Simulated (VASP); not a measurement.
# Sb in VASP: electric field gradients with PBE

Aim: the electric field gradients of Sb with PBE.

Program: VASP 6.6.1. These are calculated values, not measurements. Logs are shortened: lines on timing, memory, paths and dates and some standing lists are left out, and cuts for length are marked.

## Step 1: The cell of the first run

The cell holds a slab with vacuum, 1 atom: a = 2.973 Å, b = 2.973 Å, c = 16.000 Å, α = 90.00°, β = 90.00°, γ = 90.00°.

## Step 2: Electric field gradients, PBE

The input, INCAR:

```
  PREC = Accurate
  ENCUT = 400
  EDIFF = 1E-8
  ISMEAR = -1
  SIGMA = 0.05
  LREAL = False
  LASPH = True
  NELM = 120
  ALGO = Normal
  ISIF = 2
  LWAVE = False
  LCHARG = False
  LDIPOL = True
  IDIPOL = 3
  DIPOL = 0.5 0.5 0.500
  GGA = PE
  LEFG = True
  NBANDS = 8
  GGA_COMPAT = False
  NELMDL = -8
```

The input, KPOINTS:

```
regular mesh
0
Gamma
  10 10 1
```

The input, POSCAR:

```
Sb
1.0
    2.9729417512      0.0000000000      0.0000000000
    0.0000000000      2.9729417512      0.0000000000
    0.0000000000      0.0000000000     16.0000000000
Sb
1
Direct
    0.0000000000      0.0000000000      0.5000000000
```

Potentials or basis: VASP PAW PBE potentials, release 64 (Sb).

The run is started by

```sh
$ cat potpaw_PBE.64/Sb/POTCAR > POTCAR
$ mpirun -np 1 vasp_std > vasp.out
```

OUTCAR:

```text
PREC = Accurate
   ENCUT = 400
   EDIFF = 1E-8
   ISMEAR = -1
   LREAL = False
   LASPH = True
   NELM = 120
   ISIF = 2
   GGA = PE
   NELMDL = -8

 ion  position               nearest neighbor table
   1  0.000  0.000  0.500-

  LATTYP: Found a simple tetragonal cell.
 ALAT       =     2.9729417512
 C/A-ratio  =     5.3818747016

  Lattice vectors:

 A1 = (   2.9729417512,   0.0000000000,   0.0000000000)
 A2 = (   0.0000000000,   2.9729417512,   0.0000000000)
 A3 = (   0.0000000000,   0.0000000000,  16.0000000000)

Analysis of symmetry for initial positions (statically):
=====================================================================
 Subroutine PRICEL returns:
 Original cell was already a primitive cell.

 Routine SETGRP: Setting up the symmetry group for a
 simple tetragonal supercell.

 Subroutine GETGRP returns: Found 16 space group operations
 (whereof 16 operations were pure point group operations)
 out of a pool of 16 trial point group operations.

The static configuration has the point symmetry D_4h.

Analysis of symmetry for dynamics (positions and initial velocities):
=====================================================================
 Subroutine PRICEL returns:
 Original cell was already a primitive cell.

 Routine SETGRP: Setting up the symmetry group for a
 simple tetragonal supercell.

 Subroutine GETGRP returns: Found 16 space group operations
 (whereof 16 operations were pure point group operations)
 out of a pool of 16 trial point group operations.

The dynamic configuration has the point symmetry D_4h.

 Subroutine INISYM returns: Found 16 space group operations
 (whereof 16 operations are pure point group operations),
 and found     1 'primitive' translations

----------------------------------------------------------------------------------------

                                     Primitive cell

  volume of cell :     141.4141

  direct lattice vectors                    reciprocal lattice vectors
     2.972941751  0.000000000  0.000000000     0.336367169  0.000000000  0.000000000
     0.000000000  2.972941751  0.000000000     0.000000000  0.336367169  0.000000000
     0.000000000  0.000000000 16.000000000     0.000000000  0.000000000  0.062500000

  length of vectors
     2.972941751  2.972941751 16.000000000     0.336367169  0.336367169  0.062500000

  position of ions in fractional coordinates (direct lattice)
     0.000000000  0.000000000  0.500000000

  ion indices of the primitive-cell ions
   primitive index   ion index
                 1           1

----------------------------------------------------------------------------------------

 KPOINTS: regular mesh

Automatic generation of k-mesh.
 Grid dimensions read from file:
 generate k-points for:   10   10    1

 Generating k-lattice:

  Cartesian coordinates                     Fractional coordinates (reciprocal lattice)
     0.033636717  0.000000000  0.000000000     0.100000000  0.000000000  0.000000000
     0.000000000  0.033636717  0.000000000     0.000000000  0.100000000  0.000000000
     0.000000000  0.000000000  0.062500000     0.000000000  0.000000000  1.000000000

  Length of vectors
     0.033636717  0.033636717  0.062500000

  Shift w.r.t. Gamma in fractional coordinates (k-lattice)
     0.000000000  0.000000000  0.000000000

 Subroutine IBZKPT returns following result:
 ===========================================

 Found     21 irreducible k-points:

 Following reciprocal coordinates:
            Coordinates               Weight
  0.000000  0.000000  0.000000      1.000000
  0.100000  0.000000  0.000000      4.000000
  0.200000  0.000000  0.000000      4.000000
  0.300000  0.000000  0.000000      4.000000
  0.400000  0.000000  0.000000      4.000000
  0.500000  0.000000  0.000000      2.000000
[... 13 lines left out ...]
  0.500000  0.400000  0.000000      4.000000
  0.500000  0.500000  0.000000      1.000000
   k-points           NKPTS =     21   k-points in BZ     NKDIM =     21   number of bands    NBANDS=      8
   number of dos      NEDOS =    301   number of ions     NIONS =      1
   total plane-waves  NPLWV =  43200
   dimension x,y,z NGX =    20 NGY =   20 NGZ =  108
   dimension x,y,z NGXF=    40 NGYF=   40 NGZF=  216
   ions per type =               1
   NGX,Y,Z   is equivalent  to a cutoff of  11.18, 11.18, 11.22 a.u.
   NGXF,Y,Z  is equivalent  to a cutoff of  22.37, 22.37, 22.44 a.u.
 SYSTEM =  unknown system
   PREC   = accura    normal or accurate (medium, high low for compatibility)
   ISTART =      0    job   : 0-new  1-cont  2-samecut
   ICHARG =      2    charge: 1-file 2-atom 10-const
   ISPIN  =      1    spin polarized calculation?
   LNONCOLLINEAR =      F non collinear calculations
   LSORBIT =      F    spin-orbit coupling
   LASPH  =      T    aspherical Exc in radial PAW
   ENCUT  =  400.0 eV  29.40 Ry    5.42 a.u.   4.85  4.85 26.09*2*pi/ulx,y,z
   NELM   =    120;   NELMIN=  2; NELMDL= -8     # of ELM steps
   EDIFF  = 0.1E-07   stopping-criterion for ELM
   LREAL  =      F    real-space projection
   EDIFFG = 0.1E-06   stopping-criterion for IOM
   NSW    =      0    number of steps for IOM
   IBRION =     -1    ionic relax: 0-MD 1-quasi-New 2-CG
   NFREE  =      0    steps in history (QN), initial steepest desc. (CG)
   ISIF   =      2    stress and relaxation
   ISYM   =      2    0-nonsym 1-usesym 2-fastsym
   POTIM  = 0.5000    time-step for ionic-motion
   TEBEG  =    0.0;   TEEND  =   0.0 temperature during run
   PSTRESS=    0.0 pullay stress
   NELECT =       5.0000    total number of electrons
   NUPDOWN=      -1.0000    fix difference up-down
   EMIN   =  10.00;   EMAX   =-10.00  energy-range for DOS
   EFERMI =   0.00;   METHOD = LEGACY
   ISMEAR =    -1;   SIGMA  =   0.05  broadening in eV -4-tet -1-fermi 0-gaus
   EFERMI_NEDOS =   21; number of points for ismear=-14 and -15
   IALGO  =     38    algorithm
   IMIX   =      4    mixing-type and parameters
     AMIX     =   0.40;   BMIX     =  1.00
     AMIX_MAG =   1.60;   BMIX_MAG =  1.00
  volume/ion in A,a.u.               =     141.41       954.31
  Fermi-wavevector in a.u.,A,eV,Ry     =   0.537321  1.015390  3.928192  0.288714
  Thomas-Fermi vector in A             =   1.563043
   LORBIT       =      0    0 simple, 1 ext, 2 COOP (PROOUT), +10 PAW based schemes
   GGA     = PE    functional components
   LHFCALC =     F    Hartree Fock is set to
   AEXX    =    0.0000 exact exchange contribution
   IVDW    =     0    specifies the selected vdW correction
   LEPSILON=     F    determine dielectric tensor
   LRPA    =     F    only Hartree local field effects (RPA)
 non-spin polarized calculation
  energy-cutoff  :      400.00
  volume of cell :      141.41
 maximum number of plane-waves:      2596
 NGX is ok and might be reduce to    20
   NGX =  9   NGY =  9   NGZ = 53

 dipolmoment           0.000000      0.000000     -0.000000 electrons x Angstroem

 number of electron       5.0000001 magnetization

 dipolmoment           0.000000      0.000000      0.000000 electrons x Angstroem

 Free energy of the ion-electron system (eV)
  ---------------------------------------------------
  ext. energy  EPLUGINS =         0.00000000
  ---------------------------------------------------
  free energy    TOTEN  =        -3.61267901 eV

  energy without entropy =       -3.60034282  energy(sigma->0) =       -3.60651092

 E-fermi :  -2.2506     XC(G=0):  -2.8306

 val. band max:       -2.2754999153   @ k =   0.3000   0.3000   0.0000
 cond. band min:      -2.2454714131   @ k =   0.3000   0.3000   0.0000
 fundamental gap:      0.0300285022
 Fermi energy:        -2.2506164868

 k-point     1 :       0.0000    0.0000    0.0000
  band No.  band energies     occupation
      1     -13.8760      2.00000
      2      -5.0651      2.00000
      3       1.1045      0.00000
      4       2.3338      0.00000
      5       2.7908      0.00000
      6       2.9422      0.00000
      7       2.9422      0.00000
      8       4.7505      0.00000
[... 210 lines left out ...]
 k-point    21 :       0.5000    0.5000    0.0000
  band No.  band energies     occupation
      1      -7.4076      2.00000
      2      -4.9130      2.00000
      3      -4.9130      2.00000
      4       0.2142      0.00000
      5       1.1437      0.00000
      6       5.3257      0.00000
      7       5.3257      0.00000
      8       6.8158      0.00000

------------------------ aborting loop because EDIFF is reached ----------------------------------------

 vacuum level on the upper side and lower side of the slab       (xc-potential included)        -0.041        -0.041

  FORCE on cell =-STRESS in cart. coord.  units (eV):
  Direction    XX          YY          ZZ          XY          YZ          ZX
  --------------------------------------------------------------------------------------
  -------------------------------------------------------------------------------------
  Total       -0.3933750     -0.3933750     -0.0023856      0.0000000      0.0000000     -0.0000000
  in kB       -4.4568143     -4.4568143     -0.0270284      0.0000000      0.0000000     -0.0000000
  external PRESSURE =      -2.9802190 kB  Pullay stress =       0.0000000 kB

 VOLUME and BASIS-vectors are now :
 -----------------------------------------------------------------------------
  energy-cutoff  :      400.00
  volume of cell :      141.41
      direct lattice vectors                 reciprocal lattice vectors
     2.972941751  0.000000000  0.000000000     0.336367169  0.000000000  0.000000000
     0.000000000  2.972941751  0.000000000     0.000000000  0.336367169  0.000000000
     0.000000000  0.000000000 16.000000000     0.000000000  0.000000000  0.062500000

 POSITION                                       TOTAL-FORCE (eV/Angst)
 -----------------------------------------------------------------------------------
      0.00000      0.00000      8.00000         0.000000      0.000000      0.000000
 -----------------------------------------------------------------------------------
    total drift:                               -0.000000     -0.000000      0.000000

  FREE ENERGIE OF THE ION-ELECTRON SYSTEM (eV)
  ---------------------------------------------------
  free  energy   TOTEN  =        -3.6126790116 eV

  energy  without entropy=       -3.6003428225  energy(sigma->0) =       -3.60651092

 Electric field gradients (V/A^2)
---------------------------------------------------------------------
 ion       V_xx      V_yy      V_zz      V_xy      V_xz      V_yz
---------------------------------------------------------------------
   1      95.773    95.773  -191.546    -0.000     0.000     0.000
---------------------------------------------------------------------

 Electric field gradients after diagonalization (V/A^2)
 (convention: |V_zz| > |V_xx| > |V_yy|)
----------------------------------------------------------------------
 ion       V_xx      V_yy      V_zz     asymmetry (V_yy - V_xx)/ V_zz
----------------------------------------------------------------------
   1      95.773    95.773  -191.546       0.000
----------------------------------------------------------------------

           NMR quadrupolar parameters

 Cq : quadrupolar parameter    Cq=e*Q*V_zz/h
 eta: asymmetry parameters     (V_yy - V_xx)/ V_zz
 Q  : nuclear electric quadrupole moment in mb (millibarn)
----------------------------------------------------------------------
 ion       Cq(MHz)       eta       Q (mb)
----------------------------------------------------------------------
   1      -0.463       0.000       1.000
----------------------------------------------------------------------

 vacuum level on the upper side and lower side of the slab         2.459         2.459
```

Wall time 24 s (1 thread of Intel Xeon 8481C, shared host); peak memory 0.2 GiB.

Results:

- Free energy: -3.6127 eV
- Band gap on the k mesh: zero (an odd number of electrons rules out a gap without spin polarisation)
- Largest electric field gradient by atom: Sb -191.5 V/Å²

Levels at points of the mesh, in eV from the Fermi level:
```csv
k point,band 1,band 2,band 3,band 4,band 5
"(0.00, 0.00, 0.00)",-11.63,-2.81,3.36,4.58,5.04
"(0.50, 0.00, 0.00)",-8.57,-4.99,-0.13,4.36,7.32
"(0.50, 0.50, 0.00)",-5.16,-2.66,-2.66,2.46,3.39
```

Electric field gradients, principal values (V/Å²):
```csv
atom,least,middle,greatest (by size)
1 Sb,95.773,95.773,-191.546
```

Caveat: without QUAD_EFG the Cq values of the log hold for a quadrupole moment of 1 mb, not for the nuclei; spin-orbit coupling is left out, which moves the levels of the heavy elements; an odd number of electrons without spin polarisation forces a metal; a magnetic or distorted state may lie lower.

The gap in the log of VASP goes by the Fermi energy; the results here count the filled bands.